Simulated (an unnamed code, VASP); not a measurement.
# CsSnI3: VASP beside the unnamed code

```
Cs Sn I
1.0
     4.23122    2.44290    3.52588
    -4.23122    2.44290    3.52588
     0.00000   -4.88579    3.52588
Cs Sn I
1 1 3
Direct
  0.50000 0.50000 0.50000
  0.00930 0.00930 0.00930
  0.54420 0.10720 0.54420
  0.54420 0.54420 0.10720
  0.10720 0.54420 0.54420
```

Alike in both runs: task relaxation of cell and atoms; functional PBE; k mesh 3 × 3 × 3; occupations gaussian, width 0.1 eV; no spin polarisation.

|  | VASP | unnamed code |
| --- | --- | --- |
| version | VASP 6.6.1 | unnamed code |
| potentials or method | VASP PAW PBE potentials, release 64 (Cs_sv, Sn_d, I), cutoff 600 eV | scalar-relativistic, plane waves, PAW |
| valence electrons in the cell | 44 | 74 |

|  | VASP | unnamed code | unnamed code less VASP |
| --- | --- | --- | --- |
| gap on the k mesh at the Fermi level, each at its own relaxed structure (eV) | 3.36 | 3.34 | -0.019 |
| relaxed volume (Å³/atom) | 89.01 | 87.01 | -2.005 |
| relaxed cell length with the largest relative difference (Å) | 7.701 | 7.582 | -0.1196 |

VASP's potentials hold 44 valence electrons a cell and the unnamed code's 74, so a difference there can come from the potentials and not from the codes.

Spin-orbit coupling is off throughout. Noted on VASP's run: the volume moved by over 15 %.

How long it took:

|  | VASP | unnamed code |
| --- | --- | --- |
| wall time | not given | 202 s |
| run on | 1 core | 1 thread |
| processor | AMD EPYC 7R43 (Zen 3) | Arm Neoverse V1 |
| launch command | `mpirun -np 1 vasp_std > vasp.out` | `dft run input.yaml --threads 1 --pin off --max-ram 2560MiB --backend cpu --events-out ev --progress --plain --runs-dir out` |

Each run was timed once on a shared host, so it is rough. The unnamed code's time covers its whole relaxation, of 21 steps. The unnamed code was a development build.
